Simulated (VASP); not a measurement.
# Sn in VASP: a series of runs, part 2 of 2

VASP 6.6.1. Earlier steps stand in the parts before.

## (3) Single point, r2SCAN (strain -0.050 along x and y, -0.025 along z)

File POSCAR:

```
Sn
1.0
   -1.7967215098      1.7967215098      1.8440036548
    1.7967215098     -1.7967215098      1.8440036548
    1.7967215098      1.7967215098     -1.8440036548
Sn
1
Direct
    0.0000000000      0.0000000000      0.0000000000
```

File INCAR.step1:

```
SYSTEM = Sn
PREC = Accurate
ENCUT = 550
ISMEAR = 0
SIGMA = 0.15
LREAL = .False.
LASPH = .True.
NELM = 120
NBANDS = 13
GGA = PE
ALGO = Normal
EDIFF = 1E-5
LWAVE = .True.
LCHARG = .False.
GGA_COMPAT = .False.
```

File INCAR.step2:

```
SYSTEM = Sn
PREC = Accurate
ENCUT = 550
EDIFF = 1E-6
ISMEAR = 0
SIGMA = 0.15
LREAL = .False.
LASPH = .True.
NELM = 120
ALGO = Normal
ISIF = 2
LWAVE = .False.
LCHARG = .False.
METAGGA = R2SCAN
LMIXTAU = .True.
NBANDS = 13
ISTART = 1
GGA_COMPAT = .False.
```

File KPOINTS:

```
Automatic mesh
0
Gamma
  22 22 22
  0 0 0
```

Potentials or basis: VASP PAW PBE potentials, release 64 (Sn_d).

The run is started by

```sh
$ cat potpaw_PBE.64/Sn_d/POTCAR > POTCAR
$ cp INCAR.step1 INCAR
$ mpirun -np 1 vasp_std > vasp.out
$ cp INCAR.step2 INCAR
$ mpirun -np 1 vasp_std > vasp.out
```

OUTCAR:

```text
SYSTEM = Sn
   PREC = Accurate
   ENCUT = 550
   EDIFF = 1E-6
   ISMEAR = 0
   LREAL = .False.
   LASPH = .True.
   NELM = 120
   ISIF = 2
   METAGGA = R2SCAN
   ISTART = 1

 ion  position               nearest neighbor table
   1  0.000  0.000  0.000-

  LATTYP: Found a body centered tetragonal cell.
 ALAT       =     3.5934430196
 C/A-ratio  =     1.0263157895

  Lattice vectors:

 A1 = (  -1.7967215098,   1.7967215098,   1.8440036548)
 A2 = (   1.7967215098,  -1.7967215098,   1.8440036548)
 A3 = (   1.7967215098,   1.7967215098,  -1.8440036548)

Analysis of symmetry for initial positions (statically):
=====================================================================
 Subroutine PRICEL returns:
 Original cell was already a primitive cell.

 Routine SETGRP: Setting up the symmetry group for a
 body centered tetragonal supercell.

 Subroutine GETGRP returns: Found 16 space group operations
 (whereof 16 operations were pure point group operations)
 out of a pool of 16 trial point group operations.

The static configuration has the point symmetry D_4h.

Analysis of symmetry for dynamics (positions and initial velocities):
=====================================================================
 Subroutine PRICEL returns:
 Original cell was already a primitive cell.

 Routine SETGRP: Setting up the symmetry group for a
 body centered tetragonal supercell.

 Subroutine GETGRP returns: Found 16 space group operations
 (whereof 16 operations were pure point group operations)
 out of a pool of 16 trial point group operations.

The dynamic configuration has the point symmetry D_4h.

 Subroutine INISYM returns: Found 16 space group operations
 (whereof 16 operations are pure point group operations),
 and found     1 'primitive' translations

----------------------------------------------------------------------------------------

                                     Primitive cell
[... 114 lines left out ...]
   METAGGA = R2SCAN    functional components
   LHFCALC =     F    Hartree Fock is set to
   AEXX    =    0.0000 exact exchange contribution
   IVDW    =     0    specifies the selected vdW correction
   LEPSILON=     F    determine dielectric tensor
   LRPA    =     F    only Hartree local field effects (RPA)
 non-spin polarized calculation
 Gauss-broadening in eV      SIGMA  =   0.15
  energy-cutoff  :      550.00
  volume of cell :       23.81
 maximum number of plane-waves:       715
   NGX = 13   NGY = 13   NGZ = 13

 number of electron      14.0000006 magnetization

 Free energy of the ion-electron system (eV)
  ---------------------------------------------------
  ext. energy  EPLUGINS =         0.00000000
  ---------------------------------------------------
  free energy    TOTEN  =       -24.42851159 eV

  energy without entropy =      -24.42347948  energy(sigma->0) =      -24.42599554

 E-fermi :   9.7250     XC(G=0): -12.0002

 val. band max:        9.7145771686   @ k =  -0.3182   0.4545   0.2273
 cond. band min:       9.7297052590   @ k =   0.2273   0.2273   0.0455
 fundamental gap:      0.0151280904
 Fermi energy:         9.7250223070

 k-point     1 :       0.0000    0.0000    0.0000
  band No.  band energies     occupation
      1     -12.6369      2.00000
      2     -12.6369      2.00000
      3     -12.6250      2.00000
      4     -12.4195      2.00000
      5     -12.4001      2.00000
      6      -2.9853      2.00000
      7      19.4467      0.00000
      8      19.6496      0.00000
      9      19.6496      0.00000
     10      22.6069      0.00000
     11      23.0402      0.00000
     12      23.0402      0.00000
     13      23.8626      0.00000
[... 354 lines left out ...]
  band No.  band energies     occupation
      1     -12.7004      2.00000
      2     -12.6152      2.00000
      3     -12.4361      2.00000
      4     -12.4160      2.00000
      5     -12.2987      2.00000
      6       1.8335      2.00000
      7       5.6292      2.00000
      8      13.9985      0.00000
      9      16.0006      0.00000
     10      19.3554      0.00000
     11      19.8813      0.00000
     12      25.3539      0.00000
     13      27.7377      0.00000

 [... further k-points ...]

------------------------ aborting loop because EDIFF is reached ----------------------------------------

  FORCE on cell =-STRESS in cart. coord.  units (eV):
  Direction    XX          YY          ZZ          XY          YZ          ZX
  --------------------------------------------------------------------------------------
  -------------------------------------------------------------------------------------
  Total        1.2904865      1.2904865      1.2791429      0.0000000      0.0000000      0.0000000
  in kB       86.8321889     86.8321889     86.0689210      0.0000000      0.0000000      0.0000000
  external PRESSURE =      86.5777663 kB  Pullay stress =       0.0000000 kB

 VOLUME and BASIS-vectors are now :
 -----------------------------------------------------------------------------
  energy-cutoff  :      550.00
  volume of cell :       23.81
      direct lattice vectors                 reciprocal lattice vectors
    -1.796721510  1.796721510  1.844003655     0.000000000  0.278284641  0.271149137
     1.796721510 -1.796721510  1.844003655     0.278284641  0.000000000  0.271149137
     1.796721510  1.796721510 -1.844003655     0.278284641  0.278284641  0.000000000

 POSITION                                       TOTAL-FORCE (eV/Angst)
 -----------------------------------------------------------------------------------
      0.00000      0.00000      0.00000         0.000000     -0.000000     -0.000000
 -----------------------------------------------------------------------------------
    total drift:                               -0.000000      0.000000      0.000000

  FREE ENERGIE OF THE ION-ELECTRON SYSTEM (eV)
  ---------------------------------------------------
  free  energy   TOTEN  =       -24.4285115898 eV

  energy  without entropy=      -24.4234794810  energy(sigma->0) =      -24.42599554
```

OSZICAR.step1:

```text
N       E                     dE             d eps       ncg     rms          rms(c)
DAV:   1     0.829612188220E+02    0.82961E+02   -0.73854E+03 22409   0.175E+03
DAV:   2     0.190059639794E+01   -0.81061E+02   -0.78288E+02 23049   0.356E+02
DAV:   3    -0.358313628370E+01   -0.54837E+01   -0.54590E+01 25843   0.735E+01
DAV:   4    -0.368976589583E+01   -0.10663E+00   -0.10660E+00 25553   0.108E+01
DAV:   5    -0.369311763004E+01   -0.33517E-02   -0.33517E-02 27637   0.189E+00    0.171E+00
DAV:   6    -0.367918843539E+01    0.13929E-01   -0.11490E-02 27451   0.201E+00    0.948E-01
DAV:   7    -0.367387055656E+01    0.53179E-02   -0.76539E-03 27474   0.158E+00    0.118E-01
DAV:   8    -0.367364510043E+01    0.22546E-03   -0.73327E-04 26591   0.467E-01    0.255E-02
DAV:   9    -0.367364326608E+01    0.18344E-05   -0.11209E-05 20172   0.500E-02
   1 F= -.36736433E+01 E0= -.36710163E+01  d E =-.525400E-02
```

Wall time 19 min (1 thread of Oxide Virtual Turin-like, shared host); peak memory 0.33 GiB.

Results:

```
Free energy            : -24.4285 eV
Pressure               : 8.7 GPa
Band gap on the k mesh : zero (bands 7 and 8 overlap by 12.73 eV)
```

Caveat: the cell differs from its parent crystal (strain -0.050 along x and y, -0.025 along z); the cell stands under pressure; the PAW data sets were made with another functional, which shifts forces and pressure a little; spin-orbit coupling is left out, which moves the levels of the heavy elements.

## (4) Single point, r2SCAN (strain -0.050 along x and y, +0.000 along z)

File POSCAR:

```
Sn
1.0
   -1.7967215098      1.7967215098      1.8912857998
    1.7967215098     -1.7967215098      1.8912857998
    1.7967215098      1.7967215098     -1.8912857998
Sn
1
Direct
    0.0000000000      0.0000000000      0.0000000000
```

File INCAR.step1:

```
ALGO = Normal
EDIFF = 1E-5
ENCUT = 550
GGA = PE
GGA_COMPAT = False
ISMEAR = 0
LASPH = True
LCHARG = False
LREAL = False
LWAVE = True
NBANDS = 13
NELM = 120
PREC = Accurate
SIGMA = 0.15
```

File INCAR.step2:

```
ALGO = Normal
EDIFF = 1E-6
ENCUT = 550
GGA_COMPAT = False
ISIF = 2
ISMEAR = 0
ISTART = 1
LASPH = True
LCHARG = False
LMIXTAU = True
LREAL = False
LWAVE = False
METAGGA = R2SCAN
NBANDS = 13
NELM = 120
PREC = Accurate
SIGMA = 0.15
```

File KPOINTS:

```
k-points
0
Gamma
  22 22 22
```

The run is started by

```sh
$ cat potpaw_PBE.64/Sn_d/POTCAR > POTCAR
$ cp INCAR.step1 INCAR
$ mpirun -np 1 vasp_std > vasp.out
$ cp INCAR.step2 INCAR
$ mpirun -np 1 vasp_std > vasp.out
```

Run time: 22 min. Hardware: 1 thread of Oxide Virtual Turin-like, shared host; peak memory 0.33 GiB.

The run converged. Its results:

| Quantity | Value |
| --- | --- |
| Free energy | -24.4570 eV |
| Pressure | 6.5 GPa |
| Band gap on the k mesh | zero (bands 7 and 8 overlap by 12.24 eV) |

Stress tensor (GPa, compression positive):
```
6.59 0.00 0.00
0.00 6.59 0.00
0.00 0.00 6.33
```

Levels at points of the mesh, in eV from the Fermi level:
```
           k point  band 3  band 4  band 5  band 6  band 7  band 8  band 9  band 10  band 11  band 12
(0.00, 0.00, 0.00)  -22.34  -22.17  -22.13  -12.52    9.31    9.64    9.64    12.60    13.46    13.46
(0.50, 0.00, 0.00)  -22.18  -22.15  -22.03   -6.89   -5.35    4.44    6.58     9.35     9.52    15.77
(0.50, 0.50, 0.00)  -22.15  -22.14  -22.02   -6.48   -5.19    3.68    5.59     8.39     8.70    18.09
(0.50, 0.50, 0.50)  -22.07  -22.05  -22.05   -1.71   -1.45   -0.32   -0.32     4.00     4.35    19.73
```

Caveat: the cell differs from its parent crystal (strain -0.050 along x and y, +0.000 along z); the cell stands under pressure; the PAW data sets were made with another functional, which shifts forces and pressure a little; spin-orbit coupling is left out, which moves the levels of the heavy elements.

## (5) The runs side by side

| cell | gap on the mesh (eV) | pressure (GPa) |
| --- | --- | --- |
| a = 3.440 Å, angles 109.5°, 1 atom | none | -5.5 |
| a = 3.140 Å, angles 110.2, 110.2, 108.1°, 1 atom | none | 8.7 |
| a = 3.168 Å, angles 110.9, 110.9, 106.7°, 1 atom | none | 6.5 |

Alike in all rows: task single point; level r2SCAN; potentials or basis VASP PAW PBE potentials, release 64 (Sn_d); no spin polarisation; k mesh 22 × 22 × 22; cutoff (eV) 550; smearing gaussian 0.15 eV.

Caveats: the PAW data sets were made with another functional, which shifts forces and pressure a little; spin-orbit coupling is left out, which moves the levels of the heavy elements; the cell stands under pressure (at least some runs); the cell stands under tension (at least some runs).

Total energies depend on the potentials used, so only differences within one code and one set of settings carry meaning.

The gap in the log of VASP goes by the Fermi energy; the results here count the filled bands.